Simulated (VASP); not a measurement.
# MgO in VASP: a series of runs

The runs below take MgO through single point, with PBE.

Everything below comes from runs of VASP 6.6.1. Logs are shortened: lines on timing, memory, paths and dates and some standing lists are left out, and cuts for length are marked.

### 1 The cell of the first run

The cell holds a slab with vacuum, 2 atoms: a = 3.306 Å, b = 3.306 Å, c = 28.000 Å, α = 90.00°, β = 90.00°, γ = 120.00°.

### 2 Single point, PBE

File INCAR:

```
ALGO = Normal
DIPOL = 0.5 0.5 0.500
EDIFF = 1E-6
ENCUT = 520
GGA = PE
GGA_COMPAT = F
IDIPOL = 3
ISIF = 2
ISMEAR = 0
LASPH = T
LCHARG = F
LDIPOL = T
LREAL = F
LWAVE = F
NBANDS = 11
NELM = 120
NELMDL = -8
PREC = Accurate
SIGMA = 0.02
```

File KPOINTS:

```
k-points
0
Gamma
  9 9 1
```

File POSCAR:

```
MgO
1.0
    3.3060000000      0.0000000000      0.0000000000
   -1.6530000000      2.8630799849      0.0000000000
    0.0000000000      0.0000000000     28.0000000000
Mg O
1 1
Direct
    0.3333333333      0.6666666667      0.5076607143
    0.6666666667      0.3333333333      0.4923392857
```

Potentials or basis: VASP PAW PBE potentials, release 64 (Mg, O).

Started as:

```sh
> cat potpaw_PBE.64/Mg/POTCAR potpaw_PBE.64/O/POTCAR > POTCAR
> mpirun -np 1 vasp_std > vasp.out
```

OUTCAR:

```text
EDIFF = 1E-6
   ENCUT = 520
   GGA = PE
   ISIF = 2
   ISMEAR = 0
   LASPH = T
   LREAL = F
   NELM = 120
   NELMDL = -8
   PREC = Accurate

 ion  position               nearest neighbor table
   1  0.333  0.667  0.508-   2 1.96   2 1.96   2 1.96
   2  0.667  0.333  0.492-   1 1.96   1 1.96   1 1.96

  LATTYP: Found a hexagonal cell.
 ALAT       =     3.3060000000
 C/A-ratio  =     8.4694494858

  Lattice vectors:

 A1 = (   3.3060000000,   0.0000000000,   0.0000000000)
 A2 = (  -1.6530000000,   2.8630799849,   0.0000000000)
 A3 = (   0.0000000000,   0.0000000000,  28.0000000000)

Analysis of symmetry for initial positions (statically):
=====================================================================
 Subroutine PRICEL returns:
 Original cell was already a primitive cell.

 Routine SETGRP: Setting up the symmetry group for a
 hexagonal supercell.

 Subroutine GETGRP returns: Found  6 space group operations
 (whereof  6 operations were pure point group operations)
 out of a pool of 24 trial point group operations.

The static configuration has the point symmetry C_3v.

Analysis of symmetry for dynamics (positions and initial velocities):
=====================================================================
 Subroutine PRICEL returns:
 Original cell was already a primitive cell.

 Routine SETGRP: Setting up the symmetry group for a
 hexagonal supercell.

 Subroutine GETGRP returns: Found  6 space group operations
 (whereof  6 operations were pure point group operations)
 out of a pool of 24 trial point group operations.

The dynamic configuration has the point symmetry C_3v.

 Subroutine INISYM returns: Found  6 space group operations
 (whereof  6 operations are pure point group operations),
 and found     1 'primitive' translations

----------------------------------------------------------------------------------------

                                     Primitive cell

  volume of cell :     265.0296

  direct lattice vectors                    reciprocal lattice vectors
     3.306000000  0.000000000  0.000000000     0.302480339  0.174637105  0.000000000
    -1.653000000  2.863079985  0.000000000     0.000000000  0.349274210  0.000000000
     0.000000000  0.000000000 28.000000000     0.000000000  0.000000000  0.035714286

  length of vectors
     3.306000000  3.306000000 28.000000000     0.349274210  0.349274210  0.035714286

  position of ions in fractional coordinates (direct lattice)
     0.333333333  0.666666667  0.507660714
     0.666666667  0.333333333  0.492339286

  ion indices of the primitive-cell ions
   primitive index   ion index
                 1           1
                 2           2

----------------------------------------------------------------------------------------

 KPOINTS: k-points

Automatic generation of k-mesh.
 Grid dimensions read from file:
 generate k-points for:    9    9    1

 Generating k-lattice:

  Cartesian coordinates                     Fractional coordinates (reciprocal lattice)
     0.033608927  0.019404123  0.000000000     0.111111111 -0.000000000  0.000000000
     0.000000000  0.038808246  0.000000000     0.000000000  0.111111111  0.000000000
     0.000000000  0.000000000  0.035714286     0.000000000  0.000000000  1.000000000

  Length of vectors
     0.038808246  0.038808246  0.035714286

  Shift w.r.t. Gamma in fractional coordinates (k-lattice)
     0.000000000  0.000000000  0.000000000

 Subroutine IBZKPT returns following result:
 ===========================================

 Found     12 irreducible k-points:

 Following reciprocal coordinates:
            Coordinates               Weight
  0.000000  0.000000  0.000000      1.000000
  0.111111 -0.000000  0.000000      6.000000
  0.222222 -0.000000  0.000000      6.000000
  0.333333  0.000000  0.000000      6.000000
  0.444444 -0.000000  0.000000      6.000000
  0.111111  0.111111  0.000000      6.000000
  0.222222  0.111111  0.000000     12.000000
  0.333333  0.111111  0.000000     12.000000
  0.444444  0.111111  0.000000      6.000000
  0.222222  0.222222  0.000000      6.000000
  0.333333  0.222222  0.000000     12.000000
  0.333333  0.333333  0.000000      2.000000
   k-points           NKPTS =     12   k-points in BZ     NKDIM =     12   number of bands    NBANDS=     11
   number of dos      NEDOS =    301   number of ions     NIONS =      2
   total plane-waves  NPLWV = 164640
   dimension x,y,z NGX =    28 NGY =   28 NGZ =  210
   dimension x,y,z NGXF=    56 NGYF=   56 NGZF=  420
   ions per type =               1   1
   NGX,Y,Z   is equivalent  to a cutoff of  14.08, 14.08, 12.47 a.u.
   NGXF,Y,Z  is equivalent  to a cutoff of  28.16, 28.16, 24.94 a.u.
 SYSTEM =  unknown system
   PREC   = accura    normal or accurate (medium, high low for compatibility)
   ISTART =      0    job   : 0-new  1-cont  2-samecut
   ICHARG =      2    charge: 1-file 2-atom 10-const
   ISPIN  =      1    spin polarized calculation?
   LNONCOLLINEAR =      F non collinear calculations
   LSORBIT =      F    spin-orbit coupling
   LASPH  =      T    aspherical Exc in radial PAW
   ENCUT  =  520.0 eV  38.22 Ry    6.18 a.u.   6.15  6.15 52.06*2*pi/ulx,y,z
   NELM   =    120;   NELMIN=  2; NELMDL= -8     # of ELM steps
   EDIFF  = 0.1E-05   stopping-criterion for ELM
   LREAL  =      F    real-space projection
[... 7 lines left out ...]
   TEBEG  =    0.0;   TEEND  =   0.0 temperature during run
   PSTRESS=    0.0 pullay stress
   NELECT =       8.0000    total number of electrons
   NUPDOWN=      -1.0000    fix difference up-down
   EMIN   =  10.00;   EMAX   =-10.00  energy-range for DOS
   EFERMI =   0.00;   METHOD = LEGACY
   ISMEAR =     0;   SIGMA  =   0.02  broadening in eV -4-tet -1-fermi 0-gaus
   EFERMI_NEDOS =   21; number of points for ismear=-14 and -15
   IALGO  =     38    algorithm
   IMIX   =      4    mixing-type and parameters
     AMIX     =   0.40;   BMIX     =  1.00
     AMIX_MAG =   1.60;   BMIX_MAG =  1.00
  volume/ion in A,a.u.               =     132.51       894.25
  Fermi-wavevector in a.u.,A,eV,Ry     =   0.509730  0.963250  3.535127  0.259824
  Thomas-Fermi vector in A             =   1.522383
   LORBIT       =      0    0 simple, 1 ext, 2 COOP (PROOUT), +10 PAW based schemes
   GGA     = PE    functional components
   LHFCALC =     F    Hartree Fock is set to
   AEXX    =    0.0000 exact exchange contribution
   IVDW    =     0    specifies the selected vdW correction
   LEPSILON=     F    determine dielectric tensor
   LRPA    =     F    only Hartree local field effects (RPA)
 non-spin polarized calculation
 Gauss-broadening in eV      SIGMA  =   0.02
  energy-cutoff  :      520.00
  volume of cell :      265.03
 maximum number of plane-waves:      7166
 NGX is ok and might be reduce to    28
   NGX = 13   NGY = 13   NGZ =105

 number of electron       7.9999999 magnetization

 dipolmoment           0.000000      0.000000     -0.189281 electrons x Angstroem

 Free energy of the ion-electron system (eV)
  ---------------------------------------------------
  ext. energy  EPLUGINS =         0.00000000
  ---------------------------------------------------
  free energy    TOTEN  =       -10.52724761 eV

  energy without entropy =      -10.52724761  energy(sigma->0) =      -10.52724761

 E-fermi :  -4.9850     XC(G=0):  -1.3973

 val. band max:       -5.1508282144   @ k =   0.3333   0.3333   0.0000
 cond. band min:      -2.9700908388   @ k =   0.0000   0.0000   0.0000
 fundamental gap:      2.1807373755
 Fermi energy:        -4.9850225457

 k-point     1 :       0.0000    0.0000    0.0000
  band No.  band energies     occupation
      1     -20.3673      2.00000
      2      -6.3464      2.00000
      3      -5.2346      2.00000
      4      -5.2346      2.00000
      5      -2.9701      0.00000
      6      -1.1365      0.00000
      7      -0.6121      0.00000
      8       0.3066      0.00000
      9       1.3033      0.00000
     10       2.0743      0.00000
     11       2.5366      0.00000

 k-point     2 :       0.1111   -0.0000    0.0000
  band No.  band energies     occupation
      1     -20.3245      2.00000
      2      -6.2682      2.00000
      3      -5.5297      2.00000
      4      -5.2685      2.00000
      5      -2.7244      0.00000
      6      -0.8987      0.00000
      7      -0.3681      0.00000
      8       0.5638      0.00000
      9       1.5513      0.00000
     10       2.2669      0.00000
     11       2.7722      0.00000

 k-point     3 :       0.2222   -0.0000    0.0000
  band No.  band energies     occupation
      1     -20.2140      2.00000
      2      -6.3617      2.00000
      3      -5.8081      2.00000
      4      -5.3527      2.00000
      5      -2.1197      0.00000
      6      -0.2106      0.00000
      7       0.3305      0.00000
      8       1.2900      0.00000
      9       2.2490      0.00000
     10       2.8380      0.00000
     11       3.4655      0.00000

 k-point     4 :       0.3333    0.0000    0.0000
  band No.  band energies     occupation
      1     -20.0845      2.00000
      2      -6.8874      2.00000
      3      -5.5345      2.00000
      4      -5.4452      2.00000
      5      -1.2312      0.00000
      6       0.9075      0.00000
      7       1.4495      0.00000
      8       2.4206      0.00000
      9       3.0442      0.00000
     10       3.6717      0.00000
     11       4.1166      0.00000
[... 71 lines left out ...]
 k-point    10 :       0.2222    0.2222    0.0000
  band No.  band energies     occupation
      1     -20.0275      2.00000
      2      -6.8673      2.00000
      3      -5.8236      2.00000
      4      -5.3853      2.00000
      5      -0.6904      0.00000
      6       1.5756      0.00000
      7       2.1158      0.00000
      8       3.0869      0.00000
      9       3.6750      0.00000
     10       3.9111      0.00000
     11       4.3574      0.00000

 k-point    11 :       0.3333    0.2222    0.0000
  band No.  band energies     occupation
      1     -19.9613      2.00000
      2      -6.9388      2.00000
      3      -6.0951      2.00000
      4      -5.2095      2.00000
      5       0.4820      0.00000
      6       2.2136      0.00000
      7       3.1133      0.00000
      8       3.6201      0.00000
      9       4.2212      0.00000
     10       4.7320      0.00000
     11       5.0744      0.00000

 k-point    12 :       0.3333    0.3333    0.0000
  band No.  band energies     occupation
      1     -19.9386      2.00000
      2      -6.6394      2.00000
      3      -6.5410      2.00000
      4      -5.1508      2.00000
      5       1.4546      0.00000
      6       1.8243      0.00000
      7       3.1627      0.00000
      8       4.8204      0.00000
      9       4.9053      0.00000
     10       5.0438      0.00000
     11       5.4509      0.00000

------------------------ aborting loop because EDIFF is reached ----------------------------------------

 vacuum level on the upper side and lower side of the slab       (xc-potential included)        -1.829         1.762

  FORCE on cell =-STRESS in cart. coord.  units (eV):
  Direction    XX          YY          ZZ          XY          YZ          ZX
  --------------------------------------------------------------------------------------
  -------------------------------------------------------------------------------------
  Total       -0.7602613     -0.7602613     -0.9101870      0.0000000      0.0000000     -0.0000000
  in kB       -4.5959905     -4.5959905     -5.5023327      0.0000000      0.0000000     -0.0000000
  external PRESSURE =      -4.8981046 kB  Pullay stress =       0.0000000 kB

 VOLUME and BASIS-vectors are now :
 -----------------------------------------------------------------------------
  energy-cutoff  :      520.00
  volume of cell :      265.03
      direct lattice vectors                 reciprocal lattice vectors
     3.306000000  0.000000000  0.000000000     0.302480339  0.174637105  0.000000000
    -1.653000000  2.863079985  0.000000000     0.000000000  0.349274210  0.000000000
     0.000000000  0.000000000 28.000000000     0.000000000  0.000000000  0.035714286

 POSITION                                       TOTAL-FORCE (eV/Angst)
 -----------------------------------------------------------------------------------
     -0.00000      1.90872     14.21450         0.000000     -0.000000     -2.099728
      1.65300      0.95436     13.78550        -0.000000      0.000000      2.099728
 -----------------------------------------------------------------------------------
    total drift:                                0.000000     -0.000000     -0.000419

  FREE ENERGIE OF THE ION-ELECTRON SYSTEM (eV)
  ---------------------------------------------------
  free  energy   TOTEN  =       -10.5272476114 eV

  energy  without entropy=      -10.5272476114  energy(sigma->0) =      -10.52724761

 vacuum level on the upper side and lower side of the slab        -1.265         2.376
```

Run time: 2 min. Hardware: 1 thread of Intel Xeon (Emerald Rapids), shared host; peak memory 0.4 GiB.

What came out:

```
Free energy            : -10.5272 eV
Largest force          : 2.100 eV/Å
Band gap on the k mesh : 2.18 eV (least direct gap 2.26 eV)
```

Forces in eV/Å, atoms in the order of the input:
```
Mg   0.000  0.000 -2.100
O    0.000  0.000  2.100
```

Levels at points of the mesh, in eV from the valence-band top:
```csv
k point,band 2,band 3,band 4,band 5,band 6,band 7
"(0.00, 0.00, 0.00)",-1.20,-0.08,-0.08,2.18,4.01,4.54
```

### 3 Single point, PBE

This run uses another cell than the first one.

File INCAR:

```
SYSTEM = MgO
ALGO     = Normal         ! electronic algorithm
DIPOL    = 0.5 0.5 0.500
EDIFF    = 1E-6           ! SCF threshold, eV
ENCUT    = 520            ! plane-wave cutoff, eV
GGA      = PE             ! functional
GGA_COMPAT= .False.      
IDIPOL   = 3            
ISIF     = 2              ! what is computed and relaxed
ISMEAR   = 0              ! smearing method
LASPH    = .True.         ! aspherical terms in the spheres
LCHARG   = .False.        ! write CHGCAR
LDIPOL   = .True.       
LREAL    = .False.        ! projectors in reciprocal space
LWAVE    = .False.        ! write WAVECAR
NBANDS   = 11             ! bands
NELM     = 120            ! most SCF steps
NELMDL   = -8           
PREC     = Accurate       ! precision mode
SIGMA    = 0.02           ! smearing width, eV
```

File KPOINTS:

```
k-points
0
Gamma
  9 9 1
  0 0 0
```

File POSCAR:

```
MgO
1.0
    3.2640000000      0.0000000000      0.0000000000
   -1.6320000000      2.8267069180      0.0000000000
    0.0000000000      0.0000000000     28.0000000000
Mg O
1 1
Direct
    0.3333333333      0.6666666667      0.5076607143
    0.6666666667      0.3333333333      0.4923392857
```

Potentials or basis: VASP PAW PBE potentials, release 64 (Mg, O).

Started as:

```sh
> cat potpaw_PBE.64/Mg/POTCAR potpaw_PBE.64/O/POTCAR > POTCAR
> mpirun -np 1 vasp_std > vasp.out
```

Run time: 68 s. Hardware: 1 thread of Intel Xeon (Emerald Rapids), shared host; peak memory 0.34 GiB.

Results (log left out):

```yaml
Free_energy: -10.5355 eV
Largest_force: 2.032 eV/Å
Band_gap_on_the_k_mesh: 2.19 eV (least direct gap 2.24 eV)
```

Forces in eV/Å, atoms in the order of the input:
```
Mg   0.000  0.000 -2.032
O    0.000  0.000  2.032
```

Levels at points of the mesh, in eV from the valence-band top:
| k point | band 1 | band 2 | band 3 | band 4 | band 5 | band 6 | band 7 | band 8 |
| --- | --- | --- | --- | --- | --- | --- | --- | --- |
| (0.00, 0.00, 0.00) | -15.26 | -1.24 | -0.05 | -0.05 | 2.19 | 4.01 | 4.53 | 5.48 |
